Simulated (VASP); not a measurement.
A run of VASP 6.6.1 is set up as follows.

The input POSCAR:

```
NbH2
1.0
    0.0000000000      2.3189478200      2.3189478200
    2.3189478200      0.0000000000      2.3189478200
    2.3189478200      2.3189478200      0.0000000000
Nb H
1 2
Direct
    0.0000000000      0.0000000000      0.0000000000
    0.2500000000      0.2500000000      0.2500000000
    0.7500000000      0.7500000000      0.7500000000
```

File INCAR.step1:

```
  PREC = Accurate
  ENCUT = 520
  ISMEAR = -1
  SIGMA = 0.1
  LREAL = F
  LASPH = T
  NELM = 100
  GGA = PE
  ALGO = Normal
  EDIFF = 1E-4
  LWAVE = T
  LCHARG = F
```

Contents of INCAR.step2:

```
  PREC = Accurate
  ENCUT = 520
  EDIFF = 1E-6
  ISMEAR = -1
  SIGMA = 0.1
  LREAL = F
  LASPH = T
  NELM = 100
  ALGO = Normal
  ISIF = 2
  LWAVE = F
  LCHARG = F
  METAGGA = R2SCAN
  LMIXTAU = T
  IBRION = 2
  NSW = 50
  EDIFFG = -0.01
  ISTART = 1
```

Contents of KPOINTS:

```
regular mesh
0
Gamma
  13 13 13
```

Potentials or basis: VASP PAW PBE potentials, release 64 (Nb_sv, H).

Launch:

```bash
$ cat potpaw_PBE.64/Nb_sv/POTCAR potpaw_PBE.64/H/POTCAR > POTCAR
$ cp INCAR.step1 INCAR
$ mpirun -np 1 vasp_std > vasp.out
$ cp INCAR.step2 INCAR
$ mpirun -np 1 vasp_std > vasp.out
```

**Question.** Estimate the band gap on the k mesh.

**Answer.** Zero (an odd number of electrons rules out a gap without spin polarisation).

Final structure:
```cif
data_structure
_symmetry_space_group_name_H-M 'P 1'
_symmetry_Int_Tables_number 1
_cell_length_a 3.2795
_cell_length_b 3.2795
_cell_length_c 3.2795
_cell_angle_alpha 60.000
_cell_angle_beta 60.000
_cell_angle_gamma 60.000
_cell_volume 24.94
loop_
_atom_site_label
_atom_site_type_symbol
_atom_site_fract_x
_atom_site_fract_y
_atom_site_fract_z
_atom_site_occupancy
Nb1 Nb 0.00000 0.00000 0.00000 1
H1 H 0.25000 0.25000 0.25000 1
H2 H 0.75000 0.75000 0.75000 1
```

Caveat: the relaxation stopped at its first step, so nothing moved; an odd number of electrons without spin polarisation forces a metal; a magnetic or distorted state may lie lower.

The r2SCAN relaxation behind this (3 atoms in its input) took 50 s on one MPI rank of Intel Xeon Platinum 8259CL (Skylake/Cascade Lake). The host was shared with other jobs, which can slow a run.
